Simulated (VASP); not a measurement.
Runs of VASP 6.6.1 on Ge. The structure is that of space group Fmmm (No. 69), or close to it. The cells are those of the table. 

```tsv
cell	gap on the mesh (eV)	pressure (GPa)	largest force (eV/Å)
a = 5.873, b = 5.752, c = 3.905 Å, angles 72.1, 68.7, 39.2°, 4 atoms	none	-2.3	0.08
a = 5.628, b = 5.512, c = 3.742 Å, angles 72.1, 68.7, 39.2°, 4 atoms	none	9.3	0.10
a = 5.794, b = 5.675, c = 3.852 Å, angles 72.1, 68.7, 39.2°, 4 atoms	none	(a)	0.03
a = 5.951, b = 5.828, c = 3.956 Å, angles 72.1, 68.7, 39.2°, 4 atoms	none	(b)	0.11
a = 5.712, b = 5.595, c = 3.798 Å, angles 72.1, 68.7, 39.2°, 4 atoms	none	4.5	0.03
```

Alike in all rows: task single point; level r2SCAN; potentials or basis VASP PAW PBE potentials, release 64 (Ge_d); no spin polarisation; k mesh 6 × 6 × 6; cutoff (eV) 520; smearing gaussian 0.1 eV.

Fill in the values left out.

(a) 0.7; (b) -4.6.

Caveats: the PAW data sets were made with another functional, which shifts forces and pressure a little; the cell stands under pressure (at least some runs); the cell stands under tension (at least some runs).

A k mesh can miss the band edges, and the runs leave out spin-orbit coupling on Ge.

A gap of «none» marks levels without a gap at the run's occupations.

Timing: 5 timed runs behind this (r2SCAN single point; inputs of 4 atoms) took 6 to 8.3 min of wall time each (median 6.7 min), on one MPI rank of Intel Xeon Platinum 8375C (Ice Lake). Launch command: `mpirun -np 1 vasp_std > vasp.out`. The hosts were shared, so the times are rough.
